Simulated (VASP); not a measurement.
# WSe2 in VASP: further runs

Runs on WSe2. Level: PBE+D3(BJ). Tasks: single point.

Everything below comes from runs of VASP 6.6.1. Logs are shortened: lines on timing, memory, paths and dates and some standing lists are left out, and cuts for length are marked.

## 1. The cell of the first run

The cell holds a slab with vacuum, 3 atoms: a = 3.330 Å, b = 3.330 Å, c = 32.000 Å, α = 90.00°, β = 90.00°, γ = 120.00°.

## 2. Single point, PBE+D3(BJ)

Input file INCAR:

```
SYSTEM = WSe2
PREC     = Accurate       ! precision mode
ENCUT    = 400            ! plane-wave cutoff, eV
EDIFF    = 1E-6           ! SCF threshold, eV
ISMEAR   = 0              ! smearing method
SIGMA    = 0.02           ! smearing width, eV
LREAL    = .FALSE.        ! projectors in reciprocal space
LASPH    = .TRUE.         ! aspherical terms in the spheres
NELM     = 120            ! most SCF steps
ALGO     = Normal         ! electronic algorithm
ISIF     = 2              ! what is computed and relaxed
LWAVE    = .FALSE.        ! write WAVECAR
LCHARG   = .TRUE.         ! write CHGCAR
LDIPOL   = .TRUE.       
IDIPOL   = 3            
DIPOL    = 0.5 0.5 0.500
GGA      = PE             ! functional
IVDW     = 12             ! dispersion correction
LELF     = .TRUE.         ! ELF
LVHAR    = .TRUE.       
LVACPOTAV= .TRUE.       
NBANDS   = 20             ! bands
GGA_COMPAT= .FALSE.      
NELMDL   = -8
```

Input file KPOINTS:

```
Automatic mesh
0
G
  9 9 1
  0 0 0
```

Input file POSCAR:

```
WSe2
1.0
    3.3300000000      0.0000000000      0.0000000000
   -1.6650000000      2.8838645946      0.0000000000
    0.0000000000      0.0000000000     32.0000000000
W Se
1 2
Direct
    0.0000000000      0.0000000000      0.5000000000
    0.3333333333      0.6666666667      0.5526406250
    0.3333333333      0.6666666667      0.4473593750
```

Potentials or basis: VASP PAW PBE potentials, release 64 (W_sv, Se).

The run is started by

```sh
$ cat potpaw_PBE.64/W_sv/POTCAR potpaw_PBE.64/Se/POTCAR > POTCAR
$ mpirun -np 1 vasp_std > vasp.out
```

OUTCAR:

```text
SYSTEM = WSe2
   PREC = Accurate
   ENCUT = 400
   EDIFF = 1E-6
   ISMEAR = 0
   LREAL = .FALSE.
   LASPH = .TRUE.
   NELM = 120
   ISIF = 2
   GGA = PE
   IVDW = 12
   NELMDL = -8
 IVDW          = 12

 ion  position               nearest neighbor table
   1  0.000  0.000  0.500-   2 2.56   3 2.56   2 2.56   3 2.56   2 2.56   3 2.56
   2  0.333  0.667  0.553-   1 2.56   1 2.56   1 2.56
   3  0.333  0.667  0.447-   1 2.56   1 2.56   1 2.56

  LATTYP: Found a hexagonal cell.
 ALAT       =     3.3300000000
 C/A-ratio  =     9.6096096096

  Lattice vectors:

 A1 = (   3.3300000000,   0.0000000000,   0.0000000000)
 A2 = (  -1.6650000000,   2.8838645946,   0.0000000000)
 A3 = (   0.0000000000,   0.0000000000,  32.0000000000)

Analysis of symmetry for initial positions (statically):
=====================================================================
 Subroutine PRICEL returns:
 Original cell was already a primitive cell.

 Routine SETGRP: Setting up the symmetry group for a
 hexagonal supercell.

 Subroutine GETGRP returns: Found 12 space group operations
 (whereof 12 operations were pure point group operations)
 out of a pool of 24 trial point group operations.

The static configuration has the point symmetry D_3h.

Analysis of symmetry for dynamics (positions and initial velocities):
=====================================================================
 Subroutine PRICEL returns:
 Original cell was already a primitive cell.

 Routine SETGRP: Setting up the symmetry group for a
 hexagonal supercell.

 Subroutine GETGRP returns: Found 12 space group operations
 (whereof 12 operations were pure point group operations)
 out of a pool of 24 trial point group operations.

The dynamic configuration has the point symmetry D_3h.

 Subroutine INISYM returns: Found 12 space group operations
 (whereof 12 operations are pure point group operations),
 and found     1 'primitive' translations

----------------------------------------------------------------------------------------

                                     Primitive cell

  volume of cell :     307.3046

  direct lattice vectors                    reciprocal lattice vectors
     3.330000000  0.000000000  0.000000000     0.300300300  0.173378459  0.000000000
    -1.665000000  2.883864595  0.000000000     0.000000000  0.346756918  0.000000000
     0.000000000  0.000000000 32.000000000     0.000000000  0.000000000  0.031250000

  length of vectors
     3.330000000  3.330000000 32.000000000     0.346756918  0.346756918  0.031250000

  position of ions in fractional coordinates (direct lattice)
     0.000000000  0.000000000  0.500000000
     0.333333333  0.666666667  0.552640625
     0.333333333  0.666666667  0.447359375

  ion indices of the primitive-cell ions
   primitive index   ion index
                 1           1
                 2           2
                 3           3

----------------------------------------------------------------------------------------

 KPOINTS: Automatic mesh

Automatic generation of k-mesh.
 Grid dimensions read from file:
 generate k-points for:    9    9    1

 Generating k-lattice:

  Cartesian coordinates                     Fractional coordinates (reciprocal lattice)
     0.033366700  0.019264273  0.000000000     0.111111111  0.000000000  0.000000000
     0.000000000  0.038528546  0.000000000     0.000000000  0.111111111  0.000000000
     0.000000000  0.000000000  0.031250000     0.000000000  0.000000000  1.000000000

  Length of vectors
     0.038528546  0.038528546  0.031250000

  Shift w.r.t. Gamma in fractional coordinates (k-lattice)
     0.000000000  0.000000000  0.000000000

 Subroutine IBZKPT returns following result:
 ===========================================

 Found     12 irreducible k-points:

 Following reciprocal coordinates:
            Coordinates               Weight
  0.000000  0.000000  0.000000      1.000000
  0.111111 -0.000000  0.000000      6.000000
  0.222222  0.000000  0.000000      6.000000
  0.333333  0.000000  0.000000      6.000000
  0.444444  0.000000  0.000000      6.000000
  0.111111  0.111111  0.000000      6.000000
  0.222222  0.111111  0.000000     12.000000
  0.333333  0.111111  0.000000     12.000000
  0.444444  0.111111  0.000000      6.000000
  0.222222  0.222222  0.000000      6.000000
  0.333333  0.222222  0.000000     12.000000
  0.333333  0.333333  0.000000      2.000000
   k-points           NKPTS =     12   k-points in BZ     NKDIM =     12   number of bands    NBANDS=     20
   number of dos      NEDOS =    301   number of ions     NIONS =      3
   total plane-waves  NPLWV = 120960
   dimension x,y,z NGX =    24 NGY =   24 NGZ =  210
   dimension x,y,z NGXF=    48 NGYF=   48 NGZF=  420
   ions per type =               1   2
   NGX,Y,Z   is equivalent  to a cutoff of  11.98, 11.98, 10.91 a.u.
   NGXF,Y,Z  is equivalent  to a cutoff of  23.96, 23.96, 21.82 a.u.
 SYSTEM =  WSe2
   PREC   = accura    normal or accurate (medium, high low for compatibility)
   ISTART =      0    job   : 0-new  1-cont  2-samecut
   ICHARG =      2    charge: 1-file 2-atom 10-const
   ISPIN  =      1    spin polarized calculation?
   LNONCOLLINEAR =      F non collinear calculations
   LSORBIT =      F    spin-orbit coupling
   LASPH  =      T    aspherical Exc in radial PAW
   ENCUT  =  400.0 eV  29.40 Ry    5.42 a.u.   5.43  5.43 52.18*2*pi/ulx,y,z
   NELM   =    120;   NELMIN=  2; NELMDL= -8     # of ELM steps
   EDIFF  = 0.1E-05   stopping-criterion for ELM
   LREAL  =      F    real-space projection
[... 7 lines left out ...]
   TEBEG  =    0.0;   TEEND  =   0.0 temperature during run
   PSTRESS=    0.0 pullay stress
   NELECT =      26.0000    total number of electrons
   NUPDOWN=      -1.0000    fix difference up-down
   EMIN   =  10.00;   EMAX   =-10.00  energy-range for DOS
   EFERMI =   0.00;   METHOD = LEGACY
   ISMEAR =     0;   SIGMA  =   0.02  broadening in eV -4-tet -1-fermi 0-gaus
   EFERMI_NEDOS =   21; number of points for ismear=-14 and -15
   IALGO  =     38    algorithm
   IMIX   =      4    mixing-type and parameters
     AMIX     =   0.40;   BMIX     =  1.00
     AMIX_MAG =   1.60;   BMIX_MAG =  1.00
  volume/ion in A,a.u.               =     102.43       691.26
  Fermi-wavevector in a.u.,A,eV,Ry     =   0.718692  1.358131  7.027660  0.516518
  Thomas-Fermi vector in A             =   1.807696
   LORBIT       =      0    0 simple, 1 ext, 2 COOP (PROOUT), +10 PAW based schemes
   GGA     = PE    functional components
   LHFCALC =     F    Hartree Fock is set to
   AEXX    =    0.0000 exact exchange contribution
   IVDW    =    12    specifies the selected vdW correction
   LEPSILON=     F    determine dielectric tensor
   LRPA    =     F    only Hartree local field effects (RPA)
 non-spin polarized calculation
 Gauss-broadening in eV      SIGMA  =   0.02
  energy-cutoff  :      400.00
  volume of cell :      307.30
 maximum number of plane-waves:      5697
 NGX is ok and might be reduce to    24
   NGX = 11   NGY = 11   NGZ =105

 dipolmoment           0.000000      0.000000      0.000000 electrons x Angstroem

 number of electron      25.9999996 magnetization

 dipolmoment           0.000000      0.000000     -0.000000 electrons x Angstroem

 Free energy of the ion-electron system (eV)
  ---------------------------------------------------
  ext. energy  EPLUGINS =         0.00000000
  ---------------------------------------------------
  free energy    TOTEN  =       -21.62165377 eV

  energy without entropy =      -21.62165377  energy(sigma->0) =      -21.62165377

 E-fermi :  -2.7546     XC(G=0):  -2.5160

 val. band max:       -2.9019745260   @ k =   0.3333   0.3333   0.0000
 cond. band min:      -1.3720795700   @ k =   0.3333   0.3333   0.0000
 fundamental gap:      1.5298949560
 Fermi energy:        -2.7546223625

 k-point     1 :       0.0000    0.0000    0.0000
  band No.  band energies     occupation
      1     -77.0095      2.00000
      2     -41.2183      2.00000
      3     -41.1219      2.00000
      4     -41.1219      2.00000
      5     -17.5380      2.00000
      6     -16.3308      2.00000
[... 12 lines left out ...]
     19       1.8181      0.00000
     20       2.1602      0.00000

 k-point     2 :       0.1111   -0.0000    0.0000
  band No.  band energies     occupation
      1     -77.0085      2.00000
      2     -41.2138      2.00000
      3     -41.1456      2.00000
      4     -41.1275      2.00000
      5     -17.3634      2.00000
      6     -16.2424      2.00000
[... 12 lines left out ...]
     19       2.0561      0.00000
     20       2.4342      0.00000

 k-point     3 :       0.2222    0.0000    0.0000
  band No.  band energies     occupation
      1     -77.0060      2.00000
      2     -41.2053      2.00000
      3     -41.2025      2.00000
      4     -41.1417      2.00000
      5     -16.8831      2.00000
      6     -16.0009      2.00000
[... 12 lines left out ...]
     19       2.7127      0.00000
     20       3.1086      0.00000

 k-point     4 :       0.3333    0.0000    0.0000
  band No.  band energies     occupation
      1     -77.0031      2.00000
      2     -41.2723      2.00000
      3     -41.1897      2.00000
      4     -41.1577      2.00000
      5     -16.2425      2.00000
      6     -15.6874      2.00000
[... 153 lines left out ...]
 k-point    11 :       0.3333    0.2222    0.0000
  band No.  band energies     occupation
      1     -77.0004      2.00000
      2     -41.2919      2.00000
      3     -41.2162      2.00000
      4     -41.1776      2.00000
      5     -15.5277      2.00000
      6     -15.3321      2.00000
[... 12 lines left out ...]
     19       4.3989      0.00000
     20       5.2237      0.00000

 k-point    12 :       0.3333    0.3333    0.0000
  band No.  band energies     occupation
      1     -76.9999      2.00000
      2     -41.2715      2.00000
      3     -41.2511      2.00000
      4     -41.1754      2.00000
      5     -15.3853      2.00000
      6     -15.2566      2.00000
[... 12 lines left out ...]
     19       3.4402      0.00000
     20       5.6950      0.00000

------------------------ aborting loop because EDIFF is reached ----------------------------------------

 Edisp (eV)   -0.98387

 E8    (eV) :    -0.4675

  FORCE on cell =-STRESS in cart. coord.  units (eV):
  Direction    XX          YY          ZZ          XY          YZ          ZX
  --------------------------------------------------------------------------------------
  -------------------------------------------------------------------------------------
  Total      -1.38880    -1.38880    -0.79852     0.00000    -0.00000     0.00000
  in kB      -7.24069    -7.24069    -4.16319     0.00000    -0.00000     0.00000
  external pressure =       -6.21 kB  Pullay stress =        0.00 kB

 VOLUME and BASIS-vectors are now :
 -----------------------------------------------------------------------------
  energy-cutoff  :      400.00
  volume of cell :      307.30
      direct lattice vectors                 reciprocal lattice vectors
     3.330000000  0.000000000  0.000000000     0.300300300  0.173378459  0.000000000
    -1.665000000  2.883864595  0.000000000     0.000000000  0.346756918  0.000000000
     0.000000000  0.000000000 32.000000000     0.000000000  0.000000000  0.031250000

 POSITION                                       TOTAL-FORCE (eV/Angst)
 -----------------------------------------------------------------------------------
      0.00000      0.00000     16.00000         0.000000     -0.000000      0.000000
     -0.00000      1.92258     17.68450         0.000000      0.000000     -0.229484
     -0.00000      1.92258     14.31550        -0.000000      0.000000      0.229484
 -----------------------------------------------------------------------------------
    total drift:                                0.000000     -0.000000     -0.000000

  FREE ENERGIE OF THE ION-ELECTRON SYSTEM (eV)
  ---------------------------------------------------
  free  energy   TOTEN  =       -22.6055247690 eV

  energy  without entropy=      -22.6055247690  energy(sigma->0) =      -22.60552477

 vacuum level on the upper side and lower side of the slab         2.190         2.190
```

It used 85 s of CPU time on 1 thread of Intel Xeon 8481C (shared host).

What came out:

```
Free energy                : -22.6055 eV
Largest force              : 0.229 eV/Å
Band gap on the k mesh     : 1.53 eV
Dispersion energy per atom : -0.328 eV
```

Forces on the atoms (eV/Å):
```
W    0.000  0.000  0.000
Se   0.000  0.000 -0.229
Se   0.000  0.000  0.229
```

Levels at points of the mesh, in eV from the valence-band top:
```tsv
k point	band 9	band 10	band 11	band 12	band 13	band 14	band 15	band 16	band 17	band 18
(0.00, 0.00, 0.00)	-2.31	-2.14	-1.23	-1.23	-0.32	2.86	2.86	3.02	3.02	4.18
```

Caveat: spin-orbit coupling is left out, which moves the levels of the heavy elements.

## 3. Single point, PBE+D3(BJ)

This run uses another cell than the first one.

Input file INCAR:

```
SYSTEM = WSe2
PREC = Accurate
ENCUT = 400
EDIFF = 1E-6
ISMEAR = 0
SIGMA = 0.02
LREAL = .False.
LASPH = .True.
NELM = 120
ALGO = Normal
ISIF = 2
LWAVE = .False.
LCHARG = .True.
LDIPOL = .True.
IDIPOL = 3
DIPOL = 0.5 0.5 0.500
GGA = PE
IVDW = 12
LELF = .True.
LVHAR = .True.
LVACPOTAV = .True.
NBANDS = 20
GGA_COMPAT = .False.
NELMDL = -8
```

Input file KPOINTS:

```
regular mesh
0
Gamma
  9 9 1
  0 0 0
```

Input file POSCAR:

```
WSe2
1.0
    3.2420000000      0.0000000000      0.0000000000
   -1.6210000000      2.8076543591      0.0000000000
    0.0000000000      0.0000000000     32.0000000000
W Se
1 2
Direct
    0.0000000000      0.0000000000      0.5000000000
    0.3333333333      0.6666666667      0.5544531250
    0.3333333333      0.6666666667      0.4455468750
```

Potentials or basis: VASP PAW PBE potentials, release 64 (W_sv, Se).

The run is started by

```sh
$ cat potpaw_PBE.64/W_sv/POTCAR potpaw_PBE.64/Se/POTCAR > POTCAR
$ mpirun -np 1 vasp_std > vasp.out
```

It took 84 s on 1 thread of Intel Xeon 8481C, shared host; peak memory 0.35 GiB.

Results (log left out):

```yaml
Free_energy: -22.5806 eV
Largest_force: 0.639 eV/Å
Band_gap_on_the_k_mesh: 1.52 eV (least direct gap 1.94 eV)
Dispersion_energy_per_atom: -0.342 eV
```

Forces in eV/Å, atoms in the order of the input:
```
W    0.000  0.000  0.000
Se   0.000  0.000 -0.639
Se   0.000  0.000  0.639
```

Levels at points of the mesh, in eV from the valence-band top:
| k point | band 10 | band 11 | band 12 | band 13 | band 14 | band 15 | band 16 | band 17 |
| --- | --- | --- | --- | --- | --- | --- | --- | --- |
| (0.00, 0.00, 0.00) | -2.01 | -0.89 | -0.89 | -0.72 | 3.07 | 3.07 | 3.12 | 3.12 |

Caveat: spin-orbit coupling is left out, which moves the levels of the heavy elements.

(Continued in part 2 of 2.)
